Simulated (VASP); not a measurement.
A run of VASP 6.6.1 is set up as follows.

POSCAR

```
CaO
1.0
    3.4033050000      0.0000000000      0.0000000000
    1.7016525000      2.9473485868      0.0000000000
    0.0000000000      0.0000000000     19.1681803445
Ca O
2 2
Direct
    0.0000000000      0.0000000000      0.3912734472
    0.3333333333      0.3333333333      0.5362421843
    0.6666666667      0.6666666667      0.4637578157
    0.0000000000      0.0000000000      0.6087265528
```

The input INCAR.step1:

```
SYSTEM = CaO
PREC = Accurate
ENCUT = 580
ISMEAR = 0
SIGMA = 0.1
LREAL = .FALSE.
LASPH = .TRUE.
NELM = 120
LDIPOL = .TRUE.
IDIPOL = 3
DIPOL = 0.5 0.5 0.500
NBANDS = 24
GGA = PE
ALGO = Normal
EDIFF = 1E-5
LWAVE = .TRUE.
LCHARG = .FALSE.
GGA_COMPAT = .FALSE.
NELMDL = -8
```

INCAR.step2

```
SYSTEM = CaO
PREC = Accurate
ENCUT = 580
EDIFF = 1E-6
ISMEAR = 0
SIGMA = 0.1
LREAL = .FALSE.
LASPH = .TRUE.
NELM = 120
ALGO = Normal
ISIF = 2
LWAVE = .FALSE.
LCHARG = .FALSE.
LDIPOL = .TRUE.
IDIPOL = 3
DIPOL = 0.5 0.5 0.500
METAGGA = R2SCAN
LMIXTAU = .TRUE.
NBANDS = 24
ISTART = 1
GGA_COMPAT = .FALSE.
```

KPOINTS

```
Automatic mesh
0
G
  5 5 1
  0 0 0
```

Potentials or basis: VASP PAW PBE potentials, release 64 (Ca_sv, O).

Launch:

```bash
$ cat potpaw_PBE.64/Ca_sv/POTCAR potpaw_PBE.64/O/POTCAR > POTCAR
$ cp INCAR.step1 INCAR
$ mpirun -np 1 vasp_std > vasp.out
$ cp INCAR.step2 INCAR
$ mpirun -np 1 vasp_std > vasp.out
```

Question: What does it give for the band gap on the k mesh?

Answer: Zero (bands 16 and 17 overlap by 0.08 eV).

Question: Predict the largest force.

Answer: 3.546 eV/Å.

Forces on the atoms (eV/Å):
```
Ca   0.000  0.000  1.212
Ca   0.000  0.000  3.546
O    0.000  0.000 -2.444
O    0.000  0.000 -2.314
```

Caveat: the k points lie up to 0.43 Å⁻¹ apart; the PAW data sets were made with another functional, which shifts forces and pressure a little.

Cost: the r2SCAN single point behind this (4 atoms in its input) took 5.3 min (wall time) on one MPI rank of Intel Xeon 8481C. The host was shared, so the time is rough.
